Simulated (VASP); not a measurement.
Pt:

```xyz
2
Lattice="2.7789 0.0000 0.0000 -1.3895 2.4066 0.0000 0.0000 0.0000 4.8239" Properties=species:S:1:pos:R:3 pbc="T T T"
Pt    0.0000    1.6044    1.2060
Pt    1.3895    0.8022    3.6179
```

This isn't the form of Pt at room conditions, which is fcc.

Base run:

```yaml
Program: VASP 6.6.1
Functional: PBE
Potentials_or_basis: VASP PAW PBE potentials, release 64 (Pt)
Cutoff: 500 eV
k_mesh: 11 × 11 × 6
Occupations: fermi-dirac, width 0.05 eV
Spin: no spin polarisation
```

Its results: band gap on the k mesh zero (bands 10 and 11 overlap by 1.14 eV); pressure -5.5 GPa.

**Question.** The run is repeated on the same cell with these changes: functional from PBE to r2SCAN; cutoff from 500 eV to 550 eV. What comes out?

**Answer.** Band gap on the k mesh zero (bands 10 and 11 overlap by 1.23 eV); pressure -10.1 GPa.

Caveats: the cell stands under tension; spin-orbit coupling is left out, which moves the levels of the heavy elements; the PAW data sets were made with another functional, which shifts forces and pressure a little (at least some runs).

Wall-clock times with 2 atoms in the input: PBE single point, 18 s on one MPI rank of Intel Xeon Platinum 8488C (Sapphire Rapids); r2SCAN single point, 2.2 min on one MPI rank of AMD EPYC 7R13 (Zen 3). Launch command: `mpirun -np 1 vasp_std > vasp.out`. Each time covers all that its run computed. The hosts were shared, so the times are rough.
